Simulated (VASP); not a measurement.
# SiC: single point with PBE

Crystal: SiC.

```
Si C
1.0
     3.09678    0.00000    0.00000
    -1.54839    2.68189    0.00000
     0.00000    0.00000    4.98047
Si C
2 2
Direct
  0.33333 0.66667 0.00000
  0.66667 0.33333 0.50000
  0.33333 0.66667 0.38500
  0.66667 0.33333 0.88500
```

* Program: VASP 6.6.1
* Task: single point
* Functional: PBE
* Potentials or basis: VASP PAW PBE potentials, release 64 (Si, C)
* Cutoff: 600 eV
* k mesh: 7 × 7 × 4
* Occupations: gaussian, width 0.02 eV
* Spin: no spin polarisation

```json
{
 "Pressure": "3.1 GPa",
 "Largest force": "0.579 eV/Å",
 "Band gap on the k mesh": "2.47 eV (least direct gap 3.94 eV)"
}
```

Forces in eV/Å, atoms in the order of the input:
```
Si   0.000  0.000  0.579
Si   0.000  0.000  0.579
C    0.000  0.000 -0.579
C    0.000  0.000 -0.579
```

Stress tensor (GPa, compression positive):
```
1.22 0.00 0.00
0.00 1.22 0.00
0.00 0.00 6.93
```

Levels at points of the mesh, in eV from the valence-band top:
```
           k point  band 5  band 6  band 7  band 8  band 9  band 10  band 11  band 12
(0.00, 0.00, 0.00)   -1.75   -0.36   -0.36    0.00    4.22     6.21     6.26     6.26
(0.00, 0.00, 0.50)   -1.11   -1.11   -1.11   -1.11    5.40     5.40     6.95     6.95
```

Run time: 19 s on 1 thread of Intel(R) Xeon(R) Processor (Emerald Rapids), with other jobs on the host, peak memory 0.17 GiB.

Caveat: the stress differs along the axes, from 1 to 7 GPa. A k mesh can miss the band edges.
